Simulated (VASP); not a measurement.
# NiO (F-43m) in VASP: further runs, part 3 of 3

VASP 6.6.1. The steps go on from the part before.

## Step 4: Single point, B3LYP, collinear spin, ferromagnetic start

This run uses another cell than the first one, of 11.34 Å³/atom.

POSCAR reads:

```
NiO
1.0
    0.0000000000      2.2466669350      2.2466669350
    2.2466669350      0.0000000000      2.2466669350
    2.2466669350      2.2466669350      0.0000000000
Ni O
1 1
Direct
    0.0000000000      0.0000000000      0.0000000000
    0.7500000000      0.7500000000      0.7500000000
```

INCAR.step1 reads:

```
  PREC = Accurate
  ENCUT = 520
  EDIFF = 1E-5
  ISMEAR = -1
  SIGMA = 0.05
  LREAL = F
  LASPH = T
  NELM = 150
  ALGO = Normal
  ISIF = 2
  LWAVE = T
  ISPIN = 2
  MAGMOM = 1 0
  LORBIT = 11
  LMAXMIX = 4
  GGA = PE
  NBANDS = 19
```

INCAR.step2 reads:

```
  PREC = Accurate
  ENCUT = 520
  EDIFF = 1E-6
  ISMEAR = -1
  SIGMA = 0.05
  LREAL = F
  LASPH = T
  NELM = 150
  ALGO = Normal
  ISIF = 2
  LWAVE = F
  LCHARG = T
  ISPIN = 2
  MAGMOM = 1 0
  LORBIT = 11
  LMAXMIX = 4
  GGA = B3
  LHFCALC = T
  AEXX = 0.2
  AGGAX = 0.72
  AGGAC = 0.81
  ALDAC = 0.19
  PRECFOCK = Normal
  LELF = T
  LVHAR = T
  ISTART = 1
  NBANDS = 19
```

KPOINTS reads:

```
regular mesh
0
Gamma
  5 5 5
```

Potentials or basis: VASP PAW PBE potentials, release 64 (Ni, O).

Run with:

```bash
> cat potpaw_PBE.64/Ni/POTCAR potpaw_PBE.64/O/POTCAR > POTCAR
> cp INCAR.step1 INCAR
> mpirun -np 1 vasp_std > vasp.out
> cp INCAR.step2 INCAR
> mpirun -np 1 vasp_std > vasp.out
```

OUTCAR:

```text
PREC = Accurate
   ENCUT = 520
   EDIFF = 1E-6
   ISMEAR = -1
   LREAL = F
   LASPH = T
   NELM = 150
   ISIF = 2
   ISPIN = 2
   LORBIT = 11
   GGA = B3
   LHFCALC = T
   AEXX = 0.2
   PRECFOCK = Normal
   ISTART = 1

 ion  position               nearest neighbor table
   1  0.000  0.000  0.000-   2 1.95   2 1.95   2 1.95   2 1.95
   2  0.750  0.750  0.750-   1 1.95   1 1.95   1 1.95   1 1.95

  LATTYP: Found a face centered cubic cell.
 ALAT       =     4.4933338700

  Lattice vectors:

 A1 = (   0.0000000000,   2.2466669350,   2.2466669350)
 A2 = (   2.2466669350,   0.0000000000,   2.2466669350)
 A3 = (   2.2466669350,   2.2466669350,   0.0000000000)

Analysis of symmetry for initial positions (statically):
=====================================================================
 Subroutine PRICEL returns:
 Original cell was already a primitive cell.

 Routine SETGRP: Setting up the symmetry group for a
 face centered cubic supercell.

 Subroutine GETGRP returns: Found 24 space group operations
 (whereof 24 operations were pure point group operations)
 out of a pool of 48 trial point group operations.

The static configuration has the point symmetry T_d .

Analysis of symmetry for dynamics (positions and initial velocities):
=====================================================================
 Subroutine PRICEL returns:
 Original cell was already a primitive cell.

 Routine SETGRP: Setting up the symmetry group for a
 face centered cubic supercell.

 Subroutine GETGRP returns: Found 24 space group operations
 (whereof 24 operations were pure point group operations)
 out of a pool of 48 trial point group operations.

The dynamic configuration has the point symmetry T_d .

Analysis of structural, dynamic, and magnetic symmetry:
=====================================================================
[... 144 lines left out ...]
  ext. energy  EPLUGINS =         0.00000000
  ---------------------------------------------------
  free energy    TOTEN  =       -14.63114883 eV

  energy without entropy =      -14.62472687  energy(sigma->0) =      -14.62793785

 E-fermi :   5.9463     XC(G=0):  -8.9635

 val. band max:        5.9204941494   @ k =  -0.4000   0.4000   0.2000
 cond. band min:       6.4644587694   @ k =  -0.2000   0.2000   0.0000
 fundamental gap:      0.5439646200
 Fermi energy:         5.9462506178

 spin component 1

 k-point     1 :       0.0000    0.0000    0.0000
  band No.  band energies     occupation
      1     -16.6051      1.00000
      2      -2.3939      1.00000
      3      -2.3939      1.00000
      4      -2.3939      1.00000
      5       0.6952      1.00000
      6       0.6952      1.00000
[... 196 lines left out ...]
      5       0.2808      1.00000
      6       0.4581      1.00000
[... 11 lines left out ...]
     18      35.5630      0.00000
     19      35.9027      0.00000
 Fermi energy:         5.9462506178

 spin component 2

 k-point     1 :       0.0000    0.0000    0.0000
  band No.  band energies     occupation
      1     -15.8237      1.00000
      2      -0.3539      1.00000
      3      -0.3539      1.00000
      4      -0.3539      1.00000
      5       1.9269      1.00000
      6       1.9271      1.00000
[... 197 lines left out ...]
      6       2.6582      1.00000
[... 11 lines left out ...]
     18      35.8496      0.00000
     19      36.0907      0.00000

------------------------ aborting loop because EDIFF is reached ----------------------------------------

  FORCE on cell =-STRESS in cart. coord.  units (eV):
  Direction    XX          YY          ZZ          XY          YZ          ZX
  --------------------------------------------------------------------------------------
  -------------------------------------------------------------------------------------
  Total        0.0890503      0.0890503      0.0890503     -0.0000000     -0.0000000      0.0000000
  in kB        6.2907105      6.2907105      6.2907105     -0.0000000     -0.0000000      0.0000000
  external PRESSURE =       6.2907105 kB  Pullay stress =       0.0000000 kB

 VOLUME and BASIS-vectors are now :
 -----------------------------------------------------------------------------
  energy-cutoff  :      520.00
  volume of cell :       22.68
      direct lattice vectors                 reciprocal lattice vectors
     0.000000000  2.246666935  2.246666935    -0.222551902  0.222551902  0.222551902
     2.246666935  0.000000000  2.246666935     0.222551902 -0.222551902  0.222551902
     2.246666935  2.246666935  0.000000000     0.222551902  0.222551902 -0.222551902

 POSITION                                       TOTAL-FORCE (eV/Angst)
 -----------------------------------------------------------------------------------
      0.00000      0.00000      0.00000        -0.000000     -0.000000     -0.000000
      3.37000      3.37000      3.37000         0.000000      0.000000      0.000000
 -----------------------------------------------------------------------------------
    total drift:                                0.000022      0.000005      0.000025

  FREE ENERGIE OF THE ION-ELECTRON SYSTEM (eV)
  ---------------------------------------------------
  free  energy   TOTEN  =       -14.6311488311 eV

  energy  without entropy=      -14.6247268667  energy(sigma->0) =      -14.62793785

 total charge

# of ion       s       p       d       tot
------------------------------------------
    1        0.375   0.482   8.222   9.078
    2        1.548   3.476   0.000   5.024
--------------------------------------------------
tot          1.923   3.957   8.222  14.102

 magnetization (x)

# of ion       s       p       d       tot
------------------------------------------
    1       -0.008   0.025   1.598   1.615
    2        0.018   0.338   0.000   0.356
--------------------------------------------------
tot          0.010   0.363   1.598   1.971
```

OSZICAR.step1:

```text
N       E                     dE             d eps       ncg     rms          rms(c)
DAV:   1     0.803819461471E+02    0.80382E+02   -0.71649E+03   824   0.956E+02
DAV:   2    -0.910443562367E+01   -0.89486E+02   -0.78158E+02   778   0.225E+02
DAV:   3    -0.142721724965E+02   -0.51677E+01   -0.48470E+01   882   0.546E+01
DAV:   4    -0.143281300007E+02   -0.55958E-01   -0.55865E-01   859   0.546E+00
DAV:   5    -0.143292718150E+02   -0.11418E-02   -0.11417E-02   838   0.785E-01    0.172E+01
DAV:   6    -0.137568252009E+02    0.57245E+00   -0.20242E+01   903   0.716E+01    0.228E+01
DAV:   7    -0.116354305489E+02    0.21214E+01   -0.99166E+00   897   0.597E+01    0.679E+00
DAV:   8    -0.116053571607E+02    0.30073E-01   -0.32828E-01   929   0.653E+00    0.363E+00
DAV:   9    -0.115994751028E+02    0.58821E-02   -0.62104E-02  1029   0.359E+00    0.111E+00
DAV:  10    -0.116002657431E+02   -0.79064E-03   -0.71734E-03   909   0.110E+00    0.405E-01
DAV:  11    -0.115995812882E+02    0.68445E-03   -0.44048E-03  1001   0.113E+00    0.901E-02
DAV:  12    -0.115996304387E+02   -0.49150E-04   -0.49722E-04   861   0.244E-01    0.414E-02
DAV:  13    -0.115996569072E+02   -0.26469E-04   -0.53930E-05   821   0.662E-02    0.228E-02
DAV:  14    -0.115996505403E+02    0.63669E-05   -0.95517E-06   656   0.546E-02
   1 F= -.11599651E+02 E0= -.11593113E+02  d E =-.130754E-01  mag=     1.8941
```

Wall time 29 min (1 thread of AMD EPYC 7R43 (Zen 3), shared host); peak memory 0.12 GiB.

Results:

```
Free energy                                           : -14.6311 eV
Pressure                                              : 0.6 GPa
Band gap on the k mesh                                : zero (filled and empty bands overlap)
Net moment                                            : 2.00 μB per cell
Site moments                                          : Ni +1.61; O +0.36 μB
Valence electrons inside the program's atomic spheres : Ni 9.08; O 5.02
```

Levels at points of the mesh, in eV from the Fermi level:
Spin up:
```tsv
k point	band 7	band 8	band 9	band 10	band 11	band 12
(0.00, 0.00, 0.00)	-2.04	-2.04	-2.04	1.00	14.97	14.97
```
Spin down:
```csv
k point,band 5,band 6,band 7,band 8,band 9,band 10
"(0.00, 0.00, 0.00)",-4.02,-4.02,1.23,2.61,2.61,2.61
```

Caveat: the k points lie up to 0.48 Å⁻¹ apart, too coarse for converged energies and pressures of a metal; the PAW data sets were made with another functional, which shifts forces and pressure a little; a cell with one magnetic atom can't hold antiferromagnetic order, which such compounds often take.

## Step 5: Relaxation of cell and atoms, B3LYP, collinear spin, ferromagnetic start

POSCAR reads:

```
NiO
1.0
    0.0000000000      2.2406300000      2.2406300000
    2.2406300000      0.0000000000      2.2406300000
    2.2406300000      2.2406300000      0.0000000000
Ni O
1 1
Direct
    0.0000000000      0.0000000000      0.0000000000
    0.7500000000      0.7500000000      0.7500000000
```

INCAR.step1 reads:

```
SYSTEM = NiO
ALGO = Normal ; EDIFF = 1E-5
ENCUT = 600 ; GGA = PE
ISMEAR = -1 ; ISPIN = 2
LASPH = .TRUE. ; LCHARG = .FALSE.
LMAXMIX = 4 ; LORBIT = 11
LREAL = .FALSE. ; LWAVE = .TRUE.
MAGMOM = 1 0 ; NBANDS = 19
NELM = 150 ; PREC = Accurate
SIGMA = 0.05
```

INCAR.step2 reads:

```
SYSTEM = NiO
AEXX = 0.2 ; AGGAC = 0.81
AGGAX = 0.72 ; ALDAC = 0.19
ALGO = Normal ; EDIFF = 1E-6
EDIFFG = -0.01 ; ENCUT = 600
GGA = B3 ; IBRION = 2
ISIF = 3 ; ISMEAR = -1
ISPIN = 2 ; ISTART = 1
LASPH = .TRUE. ; LCHARG = .FALSE.
LHFCALC = .TRUE. ; LMAXMIX = 4
LORBIT = 11 ; LREAL = .FALSE.
LWAVE = .FALSE. ; MAGMOM = 1 0
NELM = 150 ; NSW = 60
PREC = Accurate ; PRECFOCK = Normal
SIGMA = 0.05
```

KPOINTS reads:

```
k-points
0
G
  5 5 5
  0 0 0
```

Run with:

```bash
> cat potpaw_PBE.64/Ni/POTCAR potpaw_PBE.64/O/POTCAR > POTCAR
> cp INCAR.step1 INCAR
> mpirun -np 1 vasp_std > vasp.out
> cp INCAR.step2 INCAR
> mpirun -np 1 vasp_std > vasp.out
```

It took 80 min on 1 thread of Oxide Virtual Turin-like, shared host; peak memory 0.17 GiB.

It converged, with:

* Free energy: -14.6323 eV
* Relaxed volume: 11.36 Å³/atom
* Relaxed cell: a = 3.179 Å, b = 3.179 Å, c = 3.179 Å, α = 60.00°, β = 60.00°, γ = 60.00°
* Space group after relaxing (to 0.1 Å): F-43m (No. 216)
* Energy gained by relaxing: 0.6 meV/atom
* Ionic steps: 3
* Pressure after relaxing: 0.1 GPa
* Band gap on the k mesh: zero (filled and empty bands overlap)
* Net moment: 2.00 μB per cell
* Site moments: Ni +1.61; O +0.36 μB
* Valence electrons inside the program's atomic spheres: Ni 9.07; O 5.02

The path:
| step | energy change (eV) | largest force (eV/Å) | pressure (GPa) | volume (Å³) |
| --- | --- | --- | --- | --- |
| 1 | 0.0000 | 0.0000 | 1.76 | 22.50 |
| 2 | -0.0005 | 0.0000 | -1.27 | 22.90 |
| 3 | -0.0011 | 0.0000 | 0.07 | 22.72 |

Final structure:
```
CELL_PARAMETERS angstrom
0.00000 2.24800 2.24800
2.24800 0.00000 2.24800
2.24800 2.24800 0.00000
ATOMIC_POSITIONS crystal
Ni 0.00000 0.00000 0.00000
O 0.75000 0.75000 0.75000
```

Levels at points of the mesh, in eV from the Fermi level:
Spin up:
| k point | band 5 | band 6 | band 7 | band 8 | band 9 | band 10 | band 11 | band 12 | band 13 |
| --- | --- | --- | --- | --- | --- | --- | --- | --- | --- |
| (0.00, 0.00, 0.00) | -5.25 | -5.25 | -2.04 | -2.04 | -2.04 | 0.99 | 14.95 | 14.95 | 14.95 |
Spin down:
| k point | band 3 | band 4 | band 5 | band 6 | band 7 | band 8 | band 9 | band 10 | band 11 | band 12 |
| --- | --- | --- | --- | --- | --- | --- | --- | --- | --- | --- |
| (0.00, 0.00, 0.00) | -6.29 | -6.29 | -4.02 | -4.02 | 1.23 | 2.60 | 2.60 | 2.60 | 15.19 | 15.19 |

Caveat: the k points lie up to 0.48 Å⁻¹ apart in the final cell, too coarse for converged energies and pressures of a metal; the PAW data sets were made with another functional, which shifts forces and pressure a little; a cell with one magnetic atom can't hold antiferromagnetic order, which such compounds often take.

## Step 6: Overview

| task | level | potentials or basis | cell | k mesh | cutoff (eV) | grid for exact exchange (PRECFOCK) | share of exact exchange | gap on the mesh (eV) | pressure (GPa) | moment (μB) |
| --- | --- | --- | --- | --- | --- | --- | --- | --- | --- | --- |
| single point | PBE | VASP PAW PBE potentials, release 64 (Ni_sv_GW, O_h) | a = 3.169 Å, angles 60.0°, 2 atoms | 10 × 10 × 10 | 1340 | - | - | none | 0.5 | 1.94 |
| single point | PBEsol-based global hybrid with 25 % exact exchange | VASP PAW PBE potentials, release 64 (Ni, O) | a = 3.169 Å, angles 60.0°, 2 atoms | 5 × 5 × 5 | 520 | Normal | 0.25 | none | -9.3 | 2.00 |
| single point | B3LYP | VASP PAW PBE potentials, release 64 (Ni, O) | a = 3.177 Å, angles 60.0°, 2 atoms | 5 × 5 × 5 | 520 | Normal | 0.2 | none | 0.6 | 2.00 |
| relaxation of cell and atoms | B3LYP | VASP PAW PBE potentials, release 64 (Ni, O) | relaxed from a = 3.169 Å, angles 60.0°, 2 atoms | 5 × 5 × 5 | 600 | Normal | 0.2 | none | 0.1 | 2.00 |

Alike in all rows: spin collinear, ferromagnetic start; smearing fermi-dirac 0.05 eV.

Caveats: some runs use coarse meshes; a cell with one magnetic atom can't hold antiferromagnetic order, which such compounds often take; the PAW data sets were made with another functional, which shifts forces and pressure a little (at least some runs); semilocal functionals often make such compounds metallic where correlation or magnetic order opens a gap, which also shifts bond lengths (at least some runs).

Absolute energies hang on the potentials; compare differences alone.

The gap in the log of VASP goes by the Fermi energy; the results here count the filled bands.